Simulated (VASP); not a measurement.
Write the native input for VASP 6.6.1 that does the following.

- Task: single point
- Functional: r2SCAN
- Potentials or basis: VASP PAW PBE potentials, release 64 (Al, Co)
- Cutoff: 660 eV
- k mesh: 14 × 14 × 14
- Occupations: gaussian, width 0.1 eV
- Spin: collinear spin, ferromagnetic start
- Starting moments: [0.0, 1.81, 1.81, 1.81] μB
- Dipole correction: no
- Further INCAR settings: ALGO = Normal; EDIFF = 1e-06; NBANDS = 27

Crystal: AlCo3.

```xyz
4
Lattice="3.5860 0.0000 0.0000 0.0000 3.5860 0.0000 0.0000 0.0000 3.5860" Properties=species:S:1:pos:R:3 pbc="T T T"
Al    0.0000    0.0000    0.0000
Co    1.7930    1.7930    0.0000
Co    1.7930    0.0000    1.7930
Co    0.0000    1.7930    1.7930
```

The input as run:

POSCAR

```
AlCo3
1.0
    3.5860096020      0.0000000000      0.0000000000
    0.0000000000      3.5860096020      0.0000000000
    0.0000000000      0.0000000000      3.5860096020
Al Co
1 3
Direct
    0.0000000000      0.0000000000      0.0000000000
    0.5000000000      0.5000000000      0.0000000000
    0.5000000000      0.0000000000      0.5000000000
    0.0000000000      0.5000000000      0.5000000000
```

INCAR.step1

```
  PREC = Accurate
  ENCUT = 660
  ISMEAR = 0
  SIGMA = 0.1
  LREAL = False
  LASPH = True
  NELM = 200
  ISPIN = 2
  MAGMOM = 0 1.81 1.81 1.81
  LMAXMIX = 4
  NBANDS = 27
  GGA = PE
  ALGO = Normal
  EDIFF = 1E-5
  LWAVE = True
  LCHARG = False
  GGA_COMPAT = False
```

INCAR.step2

```
  PREC = Accurate
  ENCUT = 660
  EDIFF = 1E-6
  ISMEAR = 0
  SIGMA = 0.1
  LREAL = False
  LASPH = True
  NELM = 200
  ALGO = Normal
  ISIF = 2
  LWAVE = False
  LCHARG = False
  ISPIN = 2
  MAGMOM = 0 1.81 1.81 1.81
  LORBIT = 11
  LMAXMIX = 4
  METAGGA = R2SCAN
  LMIXTAU = True
  NBANDS = 27
  ISTART = 1
  GGA_COMPAT = False
```

KPOINTS

```
Automatic mesh
0
Gamma
  14 14 14
```

Potentials or basis: VASP PAW PBE potentials, release 64 (Al, Co).

Command:

```console
$ cat potpaw_PBE.64/Al/POTCAR potpaw_PBE.64/Co/POTCAR > POTCAR
$ cp INCAR.step1 INCAR
$ mpirun -np 1 vasp_std > vasp.out
$ cp INCAR.step2 INCAR
$ mpirun -np 1 vasp_std > vasp.out
```

Results of the run:

```json
{
 "Pressure": "-0.2 GPa",
 "Net moment": "4.55 μB per cell",
 "Site moments": "Al -0.04; Co +1.59 μB",
 "Valence electrons inside the program's atomic spheres": "Al 0.84; Co 8.30"
}
```

Caveat: the PAW data sets were made with another functional, which shifts forces and pressure a little.

Wall time 31 min on 1 thread of Oxide Virtual Turin-like Processor, with other jobs on the host, peak memory 0.39 GiB.
